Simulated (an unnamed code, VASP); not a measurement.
**One calculation of CoO, two programs**

File INCAR:

```
PREC = Accurate
ENCUT = 600
EDIFF = 1E-6
ISMEAR = 0
SIGMA = 0.01
LREAL = False
LASPH = True
NELM = 200
ALGO = Normal
ISIF = 2
LWAVE = False
LCHARG = True
ISPIN = 2
MAGMOM = -2.24 2.24 -0.15 0.15
LORBIT = 11
LMAXMIX = 4
GGA = PE
LELF = True
LVHAR = True
NBANDS = 27
GGA_COMPAT = False
```

Contents of KPOINTS:

```
regular mesh
0
Gamma
  12 12 12
```

Contents of POSCAR:

```
CoO
1.0
    1.5986742927      0.9229950333      5.0839246963
   -1.5986742927      0.9229950333      5.0839246963
    0.0000000000     -1.8459900665      5.0839246963
Co O
2 2
Direct
    0.9993374396      0.9993374396      0.9993374396
    0.4993382638      0.4993382638      0.4993382638
    0.3756634924      0.3756634924      0.3756634924
    0.8756601542      0.8756601542      0.8756601542
```

Input for the unnamed code:

```yaml
crystal:
  lattice:
    - [1.5986742927, 0.9229950333, 5.0839246963]
    - [-1.5986742927, 0.9229950333, 5.0839246963]
    - [0.0, -1.8459900665, 5.0839246963]
  atoms:
    - { symbol: Co, position: [0.9993374396, 0.9993374396, 0.9993374396], spin: -2.24 }
    - { symbol: Co, position: [0.4993382638, 0.4993382638, 0.4993382638], spin: 2.24 }
    - { symbol: O, position: [0.3756634924, 0.3756634924, 0.3756634924], spin: -0.15 }
    - { symbol: O, position: [0.8756601542, 0.8756601542, 0.8756601542], spin: 0.15 }
basis:
  ecutwfc: 420
kpoints:
  mp_grid: { grid: [12, 12, 12] }
  band_path: { path: [VBM, CBM], npoints: 2 }
hamiltonian:
  xc: pbe
scf:
  occupations: { method: gaussian, width: 0.01 }
output:
  forces: true
  stress: true
  eigenvalues: true
  populations: true
magnetization:
  spin_polarized: true
checkpoint:
  read: start.run
  write: ck
  compress: false
  write_wavefunctions: false
  write_every: 100000
```

Alike in both runs: task single point; functional PBE; k mesh 12 × 12 × 12; occupations gaussian, width 0.01 eV; collinear spin.

|  | VASP | unnamed code |
| --- | --- | --- |
| version | VASP 6.6.1 | unnamed code |
| potentials or method | VASP PAW PBE potentials, release 64 (Co, O) | scalar-relativistic, plane waves, PAW |
| plane-wave cutoff (eV) | 600 | 420 |
| valence electrons in the cell | 30 | 46 |

VASP gave:

| Quantity | Value |
| --- | --- |
| gap on the k mesh at the Fermi level (eV) | 0.12 |
| least direct gap on the mesh (eV) | 0.42 |
| pressure (GPa) | 0.8 |
| traceless stress, the component that is largest in VASP (GPa) | 0.10 |
| net moment per atom (μB) | 0.00 |
| size of the moment on the site where the two differ most (μB) | 2.21 |

**Question.** What did the unnamed code give for the same quantities?

**Answer.** gap on the k mesh at the Fermi level (eV): 0.05; least direct gap on the mesh (eV): 0.37; pressure (GPa): 1.0; traceless stress, the component that is largest in VASP (GPa): 0.00; net moment per atom (μB): 0.00; size of the moment on the site where the two differ most (μB): 2.03.

Site moments also hang on the region over which each program counts them. VASP's potentials hold 30 valence electrons a cell and the unnamed code's 46, so a difference there can come from the potentials and not from the codes. The unnamed code's warnings: stability check not made.

Run times:

|  | unnamed code | VASP |
| --- | --- | --- |
| wall time | 63 s | not given |
| run on | 1 thread | 1 core |
| processor | Arm Neoverse V1 | virtual AMD Turin |
| launch command | `dft run input.yaml --threads 1 --pin off --max-ram 2560MiB --backend cpu --events-out ev --progress --plain --runs-dir out` | `mpirun -np 1 vasp_std > vasp.out` |

Each run was timed once on a host shared with other jobs, which can slow it. A time includes anything else that the run computed. The unnamed code was a development build.
